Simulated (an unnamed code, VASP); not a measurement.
## Two plane-wave programs on HPb8

```xyz
9
Lattice="7.1975 0.0000 0.0000 -3.5988 6.2332 0.0000 0.0000 0.0000 5.8666" Properties=species:S:1:pos:R:3 pbc="T T T"
Pb    0.0000    2.0777    1.2740
Pb   -1.8149    5.1854    1.5840
Pb    3.5988    2.0957    1.5840
Pb    1.8149    5.1854    1.5840
Pb    1.8844    0.9898    4.4055
Pb    0.0000    4.2537    4.4055
Pb    5.3131    0.9898    4.4055
Pb    3.5988    4.1555    4.4775
H     0.0000    2.0777    3.4130
```

Alike in both runs: functional PBE; k mesh 3 × 3 × 4; occupations gaussian, width 0.1 eV; no spin polarisation.

The unnamed code relaxed the structure, and its values are those at the end. VASP's run is a single point on that final structure, the one shown.

|  | VASP | unnamed code |
| --- | --- | --- |
| version | VASP 6.6.1 | unnamed code |
| potentials or method | VASP PAW PBE potentials, release 64 (Pb_d, H) | scalar-relativistic, plane waves, PAW |
| plane-wave cutoff (eV) | 520 | 420 |
| valence electrons in the cell | 113 | 113 |

The unnamed code gave:

- gap on the k mesh at the Fermi level (eV): none
- pressure (GPa): 0.0
- rms of the force components (eV/Å): 0.004

**Question.** Which values does VASP return?

**Answer.** gap on the k mesh at the Fermi level (eV): none; pressure (GPa): -0.1; rms of the force components (eV/Å): 0.004.

A gap of «none» marks a metal or a gap that the smearing closes. With one functional, cell and mesh, what is left measures potentials, basis and numerics.

Neither program's run includes spin-orbit coupling.

Time and hardware:

- unnamed code: 38 s of wall time on 2 threads of an Intel Xeon Platinum 8581C (Emerald Rapids), started by `dft run input.yaml --threads 2 --pin off --max-ram 5120MiB --backend cpu --events-out ev --progress --plain --runs-dir out`.

Each run was timed once on a shared host, so it is rough. The unnamed code's time covers its whole relaxation, of 8 steps. The unnamed code was a development build.
